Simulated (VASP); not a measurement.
# TiTe2WS2 (an interface model): single point with PBEsol+D4

System: TiTe2WS2 (an interface model).

```
CELL_PARAMETERS angstrom
3.40153 0.00000 0.00000
-1.70076 2.94581 0.00000
0.00000 0.00000 24.70000
ATOMIC_POSITIONS crystal
Te 0.66667 0.33333 0.30672
Te 0.66667 0.33333 0.45658
W 0.33333 0.66667 0.38150
S 0.33333 0.66667 0.57730
S 0.00000 0.00000 0.69078
Ti 0.66667 0.33333 0.63449
```

```yaml
Program: VASP 6.6.1
Task: single point
Functional: PBEsol
Dispersion: D4
Potentials_or_basis: VASP PAW PBE potentials, release 64 (Te, W_sv, S, Ti_sv)
Cutoff: 400 eV
k_mesh: 12 × 12 × 1
Occupations: gaussian, width 0.04 eV
Spin: no spin polarisation
Dipole_correction: yes
Further_INCAR_settings: ALGO = Normal; EDIFF = 1e-06; NBANDS = 34; NELMDL = -8
```

```
Largest force              : 0.035 eV/Å
Band gap on the k mesh     : zero (bands 25 and 26 overlap by 0.10 eV)
Dispersion energy per atom : -0.218 eV
```

Forces on the atoms (eV/Å):
```
Te   0.000  0.000 -0.035
Te   0.000  0.000  0.034
W    0.000  0.000  0.000
S    0.000  0.000 -0.013
S    0.000  0.000  0.020
Ti   0.000  0.000 -0.005
```

Levels at points of the mesh, in eV from the Fermi level:
| k point | band 21 | band 22 | band 23 | band 24 | band 25 | band 26 | band 27 | band 28 | band 29 | band 30 |
| --- | --- | --- | --- | --- | --- | --- | --- | --- | --- | --- |
| (0.00, 0.00, 0.00) | -0.49 | -0.49 | -0.31 | -0.06 | -0.06 | 0.38 | 0.38 | 1.18 | 3.63 | 3.63 |
| (0.50, 0.00, 0.00) | -2.14 | -1.84 | -1.52 | -0.95 | -0.02 | 0.00 | 1.45 | 1.83 | 2.33 | 2.34 |

It took 7.3 min on 1 thread of Intel(R) Xeon(R) Processor (Emerald Rapids) (shared host), peak memory 0.36 GiB.

Caveat: the PAW data sets were made with another functional, which shifts forces and pressure a little; spin-orbit coupling is left out, which moves the levels of the heavy elements.
